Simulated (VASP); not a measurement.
# Al4Ga3 (F-43m) in VASP: a series of runs

Runs on Al4Ga3. Level: PBE. Tasks: single point.

Everything below comes from runs of VASP 6.6.1. Logs are shortened: lines on timing, memory, paths and dates and some standing lists are left out, and cuts for length are marked.

**1. The cell of the first run**

The structure is cubic, space group F-43m (No. 216). The conventional cell has a = 9.140 Å, b = 9.140 Å, c = 9.140 Å, α = 90.00°, β = 90.00°, γ = 90.00°. Within 3.1 Å of Al (site symmetry 3m) lie 1 Ga at 2.36 Å and 3 Al at 2.60 Å. Within 3.1 Å of Ga (site symmetry -43m) lie 4 Al at 2.36 Å. Ga (site symmetry -43m) has 12 Al at 3.87 Å and 8 Ga at 3.96 Å within 5.1 Å. Within 4.9 Å of Ga (site symmetry -43m) lie 12 Al at 3.74 Å and 10 Ga at 3.96 to 4.57 Å.

The cell was generated, and may not be a known phase.

**2. Single point, PBE**

Contents of INCAR:

```
SYSTEM = Al4Ga3
ALGO = Normal
EDIFF = 1E-6
ENCUT = 500
GGA = PE
GGA_COMPAT = .FALSE.
ISIF = 2
ISMEAR = 0
LASPH = .TRUE.
LCHARG = .TRUE.
LELF = .TRUE.
LREAL = .FALSE.
LVHAR = .TRUE.
LWAVE = .FALSE.
NBANDS = 34
NELM = 120
PREC = Accurate
SIGMA = 0.2
```

Contents of KPOINTS:

```
k-points
0
G
  4 4 4
  0 0 0
```

Contents of POSCAR:

```
Al4Ga3
1.0
    0.0000000000      4.5701834251      4.5701834251
    4.5701834251      0.0000000000      4.5701834251
    4.5701834251      4.5701834251      0.0000000000
Al Ga
4 3
Direct
    0.8507472898      0.8507472898      0.8507472898
    0.8507472898      0.8507472898      0.4477581306
    0.8507472898      0.4477581306      0.8507472898
    0.4477581306      0.8507472898      0.8507472898
    0.0000000000      0.0000000000      0.0000000000
    0.2500000000      0.2500000000      0.2500000000
    0.5000000000      0.5000000000      0.5000000000
```

Potentials or basis: VASP PAW PBE potentials, release 64 (Al, Ga_d).

Command:

```bash
$ cat potpaw_PBE.64/Al/POTCAR potpaw_PBE.64/Ga_d/POTCAR > POTCAR
$ mpirun -np 1 vasp_std > vasp.out
```

OUTCAR:

```text
SYSTEM = Al4Ga3
   EDIFF = 1E-6
   ENCUT = 500
   GGA = PE
   ISIF = 2
   ISMEAR = 0
   LASPH = .TRUE.
   LREAL = .FALSE.
   NELM = 120
   PREC = Accurate

 ion  position               nearest neighbor table
   1  0.851  0.851  0.851-   5 2.36   3 2.60   4 2.60   2 2.60
   2  0.851  0.851  0.448-   5 2.36   3 2.60   4 2.60   1 2.60
   3  0.851  0.448  0.851-   5 2.36   2 2.60   4 2.60   1 2.60
   4  0.448  0.851  0.851-   5 2.36   2 2.60   3 2.60   1 2.60
   5  0.000  0.000  0.000-   2 2.36   3 2.36   4 2.36   1 2.36
   6  0.250  0.250  0.250-
   7  0.500  0.500  0.500-

  LATTYP: Found a face centered cubic cell.
 ALAT       =     9.1403668502

  Lattice vectors:

 A1 = (   0.0000000000,   4.5701834251,   4.5701834251)
 A2 = (   4.5701834251,   0.0000000000,   4.5701834251)
 A3 = (   4.5701834251,   4.5701834251,   0.0000000000)

Analysis of symmetry for initial positions (statically):
=====================================================================
 Subroutine PRICEL returns:
 Original cell was already a primitive cell.

 Routine SETGRP: Setting up the symmetry group for a
 face centered cubic supercell.

 Subroutine GETGRP returns: Found 24 space group operations
 (whereof 24 operations were pure point group operations)
 out of a pool of 48 trial point group operations.

The static configuration has the point symmetry T_d .

Analysis of symmetry for dynamics (positions and initial velocities):
=====================================================================
 Subroutine PRICEL returns:
 Original cell was already a primitive cell.

 Routine SETGRP: Setting up the symmetry group for a
 face centered cubic supercell.

 Subroutine GETGRP returns: Found 24 space group operations
 (whereof 24 operations were pure point group operations)
 out of a pool of 48 trial point group operations.

The dynamic configuration has the point symmetry T_d .

 Subroutine INISYM returns: Found 24 space group operations
 (whereof 24 operations are pure point group operations),
 and found     1 'primitive' translations

----------------------------------------------------------------------------------------

[... 83 lines left out ...]
   ENCUT  =  500.0 eV  36.75 Ry    6.06 a.u.  11.78 11.78 11.78*2*pi/ulx,y,z
   NELM   =    120;   NELMIN=  2; NELMDL= -5     # of ELM steps
   EDIFF  = 0.1E-05   stopping-criterion for ELM
   LREAL  =      F    real-space projection
   EDIFFG = 0.1E-04   stopping-criterion for IOM
   NSW    =      0    number of steps for IOM
   IBRION =     -1    ionic relax: 0-MD 1-quasi-New 2-CG
   NFREE  =      0    steps in history (QN), initial steepest desc. (CG)
   ISIF   =      2    stress and relaxation
   ISYM   =      2    0-nonsym 1-usesym 2-fastsym
   POTIM  = 0.5000    time-step for ionic-motion
   TEBEG  =    0.0;   TEEND  =   0.0 temperature during run
   PSTRESS=    0.0 pullay stress
   NELECT =      51.0000    total number of electrons
   NUPDOWN=      -1.0000    fix difference up-down
   EMIN   =  10.00;   EMAX   =-10.00  energy-range for DOS
   EFERMI =   0.00;   METHOD = LEGACY
   ISMEAR =     0;   SIGMA  =   0.20  broadening in eV -4-tet -1-fermi 0-gaus
   EFERMI_NEDOS =   21; number of points for ismear=-14 and -15
   IALGO  =     38    algorithm
   IMIX   =      4    mixing-type and parameters
     AMIX     =   0.40;   BMIX     =  1.00
     AMIX_MAG =   1.60;   BMIX_MAG =  1.00
  volume/ion in A,a.u.               =      27.27       184.05
  Fermi-wavevector in a.u.,A,eV,Ry     =   1.054358  1.992447 15.125187  1.111670
  Thomas-Fermi vector in A             =   2.189515
   LORBIT       =      0    0 simple, 1 ext, 2 COOP (PROOUT), +10 PAW based schemes
   GGA     = PE    functional components
   LHFCALC =     F    Hartree Fock is set to
   AEXX    =    0.0000 exact exchange contribution
   IVDW    =     0    specifies the selected vdW correction
   LEPSILON=     F    determine dielectric tensor
   LRPA    =     F    only Hartree local field effects (RPA)
 non-spin polarized calculation
 Gauss-broadening in eV      SIGMA  =   0.20
  energy-cutoff  :      500.00
  volume of cell :      190.91
 maximum number of plane-waves:      4909
   NGX = 23   NGY = 23   NGZ = 23

 number of electron      50.9999954 magnetization

 Free energy of the ion-electron system (eV)
  ---------------------------------------------------
  ext. energy  EPLUGINS =         0.00000000
  ---------------------------------------------------
  free energy    TOTEN  =       -19.59634440 eV

  energy without entropy =      -19.55755695  energy(sigma->0) =      -19.57695068

 E-fermi :   3.1067     XC(G=0):  -8.5808

 val. band max:        2.9002684798   @ k =   0.5000   0.5000   0.0000
 cond. band min:       3.2004913740   @ k =  -0.2500   0.5000   0.2500
 fundamental gap:      0.3002228942
 Fermi energy:         3.1066533761

 k-point     1 :       0.0000    0.0000    0.0000
  band No.  band energies     occupation
      1     -12.1055      2.00000
      2     -12.1055      2.00000
      3     -12.1054      2.00000
      4     -12.1054      2.00000
      5     -12.1054      2.00000
      6     -11.9394      2.00000
[... 285 lines left out ...]
     33       6.7016      0.00000
     34       7.0039      0.00000

------------------------ aborting loop because EDIFF is reached ----------------------------------------

  FORCE on cell =-STRESS in cart. coord.  units (eV):
  Direction    XX          YY          ZZ          XY          YZ          ZX
  --------------------------------------------------------------------------------------
  -------------------------------------------------------------------------------------
  Total        0.1228242      0.1228242      0.1228242     -0.0000000      0.0000000     -0.0000000
  in kB        1.0307741      1.0307741      1.0307741     -0.0000000      0.0000000     -0.0000000
  external PRESSURE =       1.0307741 kB  Pullay stress =       0.0000000 kB

 VOLUME and BASIS-vectors are now :
 -----------------------------------------------------------------------------
  energy-cutoff  :      500.00
  volume of cell :      190.91
      direct lattice vectors                 reciprocal lattice vectors
     0.000000000  4.570183425  4.570183425    -0.109404799  0.109404799  0.109404799
     4.570183425  0.000000000  4.570183425     0.109404799 -0.109404799  0.109404799
     4.570183425  4.570183425  0.000000000     0.109404799  0.109404799 -0.109404799

 POSITION                                       TOTAL-FORCE (eV/Angst)
 -----------------------------------------------------------------------------------
      7.77614      7.77614      7.77614        -0.062502     -0.062502     -0.062502
      5.93441      5.93441      7.77614         0.062502      0.062502     -0.062502
      5.93441      7.77614      5.93441         0.062502     -0.062502      0.062502
      7.77614      5.93441      5.93441        -0.062502      0.062502      0.062502
      0.00000      0.00000      0.00000         0.000000     -0.000000     -0.000000
      2.28509      2.28509      2.28509         0.000000      0.000000     -0.000000
      4.57018      4.57018      4.57018         0.000000      0.000000     -0.000000
 -----------------------------------------------------------------------------------
    total drift:                               -0.000000     -0.000000     -0.000000

  FREE ENERGIE OF THE ION-ELECTRON SYSTEM (eV)
  ---------------------------------------------------
  free  energy   TOTEN  =       -19.5963444003 eV

  energy  without entropy=      -19.5575569507  energy(sigma->0) =      -19.57695068
```

Wall time 56 s (1 thread of Intel Xeon 8481C, shared host); peak memory 0.33 GiB.

What came out:

```
Free energy            : -19.5963 eV
Pressure               : 0.1 GPa
Largest force          : 0.108 eV/Å
Band gap on the k mesh : zero (an odd number of electrons rules out a gap without spin polarisation)
```

Forces on the atoms (eV/Å):
```
Al  -0.063 -0.063 -0.063
Al   0.063  0.063 -0.063
Al   0.063 -0.063  0.063
Al  -0.063  0.063  0.063
Ga   0.000  0.000  0.000
Ga   0.000  0.000  0.000
Ga   0.000  0.000  0.000
```

Levels at points of the mesh, in eV from the Fermi level:
```csv
k point,band 22,band 23,band 24,band 25,band 26,band 27,band 28,band 29
"(0.00, 0.00, 0.00)",-3.44,-2.19,-2.19,-2.19,0.16,0.16,0.16,0.29
"(0.50, 0.00, 0.00)",-2.22,-1.94,-1.94,-0.82,0.30,0.30,1.31,1.31
"(0.50, 0.50, 0.00)",-1.64,-1.38,-0.21,-0.21,0.94,0.94,1.24,1.30
```

**3. Single point, PBE**

This run uses another cell than the first one, of 26.95 Å³/atom.

Contents of INCAR:

```
PREC = Accurate ; ENCUT = 500
EDIFF = 1E-6 ; ISMEAR = 0
SIGMA = 0.2 ; LREAL = False
LASPH = True ; NELM = 120
ALGO = Normal ; ISIF = 2
LWAVE = False ; LCHARG = True
GGA = PE ; LELF = True
LVHAR = True ; NBANDS = 34
GGA_COMPAT = False
```

Contents of KPOINTS:

```
Automatic mesh
0
Gamma
  4 4 4
```

Contents of POSCAR:

```
Al4Ga3
1.0
    0.0000000000      4.5521169361      4.5521169361
    4.5521169361      0.0000000000      4.5521169361
    4.5521169361      4.5521169361      0.0000000000
Al Ga
4 3
Direct
    0.8997476954      0.8997476954      0.8997476954
    0.8997476954      0.8997476954      0.3007569138
    0.8997476954      0.3007569138      0.8997476954
    0.3007569138      0.8997476954      0.8997476954
    0.7500000000      0.7500000000      0.7500000000
    0.2500000000      0.2500000000      0.2500000000
    0.5000000000      0.5000000000      0.5000000000
```

Potentials or basis: VASP PAW PBE potentials, release 64 (Al, Ga_d).

Command:

```bash
$ cat potpaw_PBE.64/Al/POTCAR potpaw_PBE.64/Ga_d/POTCAR > POTCAR
$ mpirun -np 1 vasp_std > vasp.out
```

OUTCAR:

```text
PREC = Accurate
   ENCUT = 500
   EDIFF = 1E-6
   ISMEAR = 0
   LREAL = False
   LASPH = True
   NELM = 120
   ISIF = 2
   GGA = PE

 ion  position               nearest neighbor table
   1  0.900  0.900  0.900-   5 2.36   3 2.58   4 2.58   2 2.58
   2  0.900  0.900  0.301-   5 2.36   3 2.58   4 2.58   1 2.58
   3  0.900  0.301  0.900-   5 2.36   2 2.58   4 2.58   1 2.58
   4  0.301  0.900  0.900-   5 2.36   2 2.58   3 2.58   1 2.58
   5  0.750  0.750  0.750-   2 2.36   3 2.36   4 2.36   1 2.36
   6  0.250  0.250  0.250-
   7  0.500  0.500  0.500-

  LATTYP: Found a face centered cubic cell.
 ALAT       =     9.1042338722

  Lattice vectors:

 A1 = (   0.0000000000,   4.5521169361,   4.5521169361)
 A2 = (   4.5521169361,   0.0000000000,   4.5521169361)
 A3 = (   4.5521169361,   4.5521169361,   0.0000000000)

Analysis of symmetry for initial positions (statically):
=====================================================================
 Subroutine PRICEL returns:
 Original cell was already a primitive cell.

 Routine SETGRP: Setting up the symmetry group for a
 face centered cubic supercell.

 Subroutine GETGRP returns: Found 24 space group operations
 (whereof 24 operations were pure point group operations)
 out of a pool of 48 trial point group operations.

The static configuration has the point symmetry T_d .

Analysis of symmetry for dynamics (positions and initial velocities):
=====================================================================
 Subroutine PRICEL returns:
 Original cell was already a primitive cell.

 Routine SETGRP: Setting up the symmetry group for a
 face centered cubic supercell.

 Subroutine GETGRP returns: Found 24 space group operations
 (whereof 24 operations were pure point group operations)
 out of a pool of 48 trial point group operations.

The dynamic configuration has the point symmetry T_d .

 Subroutine INISYM returns: Found 24 space group operations
 (whereof 24 operations are pure point group operations),
 and found     1 'primitive' translations

----------------------------------------------------------------------------------------

                                     Primitive cell

  volume of cell :     188.6558

  direct lattice vectors                    reciprocal lattice vectors
     0.000000000  4.552116936  4.552116936    -0.109839006  0.109839006  0.109839006
     4.552116936  0.000000000  4.552116936     0.109839006 -0.109839006  0.109839006
     4.552116936  4.552116936  0.000000000     0.109839006  0.109839006 -0.109839006

  length of vectors
     6.437665509  6.437665509  6.437665509     0.190246739  0.190246739  0.190246739

  position of ions in fractional coordinates (direct lattice)
     0.899747695  0.899747695  0.899747695
     0.899747695  0.899747695  0.300756914
     0.899747695  0.300756914  0.899747695
     0.300756914  0.899747695  0.899747695
     0.750000000  0.750000000  0.750000000
     0.250000000  0.250000000  0.250000000
     0.500000000  0.500000000  0.500000000

  ion indices of the primitive-cell ions
   primitive index   ion index
[... 31 lines left out ...]

 Found      8 irreducible k-points:

 Following reciprocal coordinates:
            Coordinates               Weight
  0.000000  0.000000  0.000000      1.000000
  0.250000  0.000000  0.000000      8.000000
  0.500000  0.000000  0.000000      4.000000
  0.250000  0.250000  0.000000      6.000000
  0.500000  0.250000  0.000000     24.000000
 -0.250000  0.250000  0.000000     12.000000
  0.500000  0.500000  0.000000      3.000000
 -0.250000  0.500000  0.250000      6.000000
   k-points           NKPTS =      8   k-points in BZ     NKDIM =      8   number of bands    NBANDS=     34
   number of dos      NEDOS =    301   number of ions     NIONS =      7
   total plane-waves  NPLWV = 110592
   dimension x,y,z NGX =    48 NGY =   48 NGZ =   48
   dimension x,y,z NGXF=    96 NGYF=   96 NGZF=   96
   ions per type =               4   3
   NGX,Y,Z   is equivalent  to a cutoff of  12.40, 12.40, 12.40 a.u.
   NGXF,Y,Z  is equivalent  to a cutoff of  24.79, 24.79, 24.79 a.u.
 SYSTEM =  unknown system
   PREC   = accura    normal or accurate (medium, high low for compatibility)
   ISTART =      0    job   : 0-new  1-cont  2-samecut
   ICHARG =      2    charge: 1-file 2-atom 10-const
   ISPIN  =      1    spin polarized calculation?
   LNONCOLLINEAR =      F non collinear calculations
   LSORBIT =      F    spin-orbit coupling
   LASPH  =      T    aspherical Exc in radial PAW
   ENCUT  =  500.0 eV  36.75 Ry    6.06 a.u.  11.74 11.74 11.74*2*pi/ulx,y,z
   NELM   =    120;   NELMIN=  2; NELMDL= -5     # of ELM steps
   EDIFF  = 0.1E-05   stopping-criterion for ELM
   LREAL  =      F    real-space projection
   EDIFFG = 0.1E-04   stopping-criterion for IOM
   NSW    =      0    number of steps for IOM
   IBRION =     -1    ionic relax: 0-MD 1-quasi-New 2-CG
   NFREE  =      0    steps in history (QN), initial steepest desc. (CG)
   ISIF   =      2    stress and relaxation
   ISYM   =      2    0-nonsym 1-usesym 2-fastsym
   POTIM  = 0.5000    time-step for ionic-motion
   TEBEG  =    0.0;   TEEND  =   0.0 temperature during run
   PSTRESS=    0.0 pullay stress
   NELECT =      51.0000    total number of electrons
   NUPDOWN=      -1.0000    fix difference up-down
   EMIN   =  10.00;   EMAX   =-10.00  energy-range for DOS
   EFERMI =   0.00;   METHOD = LEGACY
   ISMEAR =     0;   SIGMA  =   0.20  broadening in eV -4-tet -1-fermi 0-gaus
   EFERMI_NEDOS =   21; number of points for ismear=-14 and -15
   IALGO  =     38    algorithm
   IMIX   =      4    mixing-type and parameters
     AMIX     =   0.40;   BMIX     =  1.00
     AMIX_MAG =   1.60;   BMIX_MAG =  1.00
  volume/ion in A,a.u.               =      26.95       181.87
  Fermi-wavevector in a.u.,A,eV,Ry     =   1.058542  2.000355 15.245484  1.120511
  Thomas-Fermi vector in A             =   2.193855
   LORBIT       =      0    0 simple, 1 ext, 2 COOP (PROOUT), +10 PAW based schemes
   GGA     = PE    functional components
   LHFCALC =     F    Hartree Fock is set to
   AEXX    =    0.0000 exact exchange contribution
   IVDW    =     0    specifies the selected vdW correction
   LEPSILON=     F    determine dielectric tensor
   LRPA    =     F    only Hartree local field effects (RPA)
 non-spin polarized calculation
 Gauss-broadening in eV      SIGMA  =   0.20
  energy-cutoff  :      500.00
  volume of cell :      188.66
 maximum number of plane-waves:      4813
 NGX is ok and might be reduce to    48

 number of electron      50.9999958 magnetization

 Free energy of the ion-electron system (eV)
  ---------------------------------------------------
  ext. energy  EPLUGINS =         0.00000000
  ---------------------------------------------------
  free energy    TOTEN  =       -19.59162814 eV

  energy without entropy =      -19.55304430  energy(sigma->0) =      -19.57233622

 E-fermi :   3.1783     XC(G=0):  -8.6237

 val. band max:        2.9703860257   @ k =   0.5000   0.5000   0.0000
 cond. band min:       3.2736296485   @ k =  -0.2500   0.5000   0.2500
 fundamental gap:      0.3032436228
 Fermi energy:         3.1782639694

 k-point     1 :       0.0000    0.0000    0.0000
  band No.  band energies     occupation
      1     -12.0215      2.00000
      2     -12.0215      2.00000
      3     -12.0214      2.00000
      4     -12.0214      2.00000
      5     -12.0214      2.00000
      6     -11.8569      2.00000
[... 285 lines left out ...]
     33       6.7978      0.00000
     34       7.1130      0.00000

------------------------ aborting loop because EDIFF is reached ----------------------------------------

  FORCE on cell =-STRESS in cart. coord.  units (eV):
  Direction    XX          YY          ZZ          XY          YZ          ZX
  --------------------------------------------------------------------------------------
  -------------------------------------------------------------------------------------
  Total        0.6690552      0.6690552      0.6690552      0.0000000     -0.0000000      0.0000000
  in kB        5.6820141      5.6820141      5.6820141      0.0000000     -0.0000000      0.0000000
  external PRESSURE =       5.6820141 kB  Pullay stress =       0.0000000 kB

 VOLUME and BASIS-vectors are now :
 -----------------------------------------------------------------------------
  energy-cutoff  :      500.00
  volume of cell :      188.66
      direct lattice vectors                 reciprocal lattice vectors
     0.000000000  4.552116936  4.552116936    -0.109839006  0.109839006  0.109839006
     4.552116936  0.000000000  4.552116936     0.109839006 -0.109839006  0.109839006
     4.552116936  4.552116936  0.000000000     0.109839006  0.109839006 -0.109839006

 POSITION                                       TOTAL-FORCE (eV/Angst)
 -----------------------------------------------------------------------------------
      8.19151      8.19151      8.19151        -0.057005     -0.057005     -0.057005
      5.46484      5.46484      8.19151         0.057005      0.057005     -0.057005
      5.46484      8.19151      5.46484         0.057005     -0.057005      0.057005
      8.19151      5.46484      5.46484        -0.057005      0.057005      0.057005
      6.82818      6.82818      6.82818        -0.000000     -0.000000      0.000000
      2.27606      2.27606      2.27606        -0.000000     -0.000000      0.000000
      4.55212      4.55212      4.55212        -0.000000     -0.000000      0.000000
 -----------------------------------------------------------------------------------
    total drift:                               -0.000000     -0.000000     -0.000000

  FREE ENERGIE OF THE ION-ELECTRON SYSTEM (eV)
  ---------------------------------------------------
  free  energy   TOTEN  =       -19.5916281387 eV

  energy  without entropy=      -19.5530443023  energy(sigma->0) =      -19.57233622
```

It took 64 s on 1 thread of Intel Xeon 8481C, shared host; peak memory 0.33 GiB.

What came out:

```yaml
Free_energy: -19.5916 eV
Pressure: 0.6 GPa
Largest_force: 0.099 eV/Å
Band_gap_on_the_k_mesh: zero (an odd number of electrons rules out a gap without spin polarisation)
```

Forces on the atoms (eV/Å):
```
Al  -0.057 -0.057 -0.057
Al   0.057  0.057 -0.057
Al   0.057 -0.057  0.057
Al  -0.057  0.057  0.057
Ga   0.000  0.000  0.000
Ga   0.000  0.000  0.000
Ga   0.000  0.000  0.000
```

The gap in the log of VASP goes by the Fermi energy; the results here count the filled bands.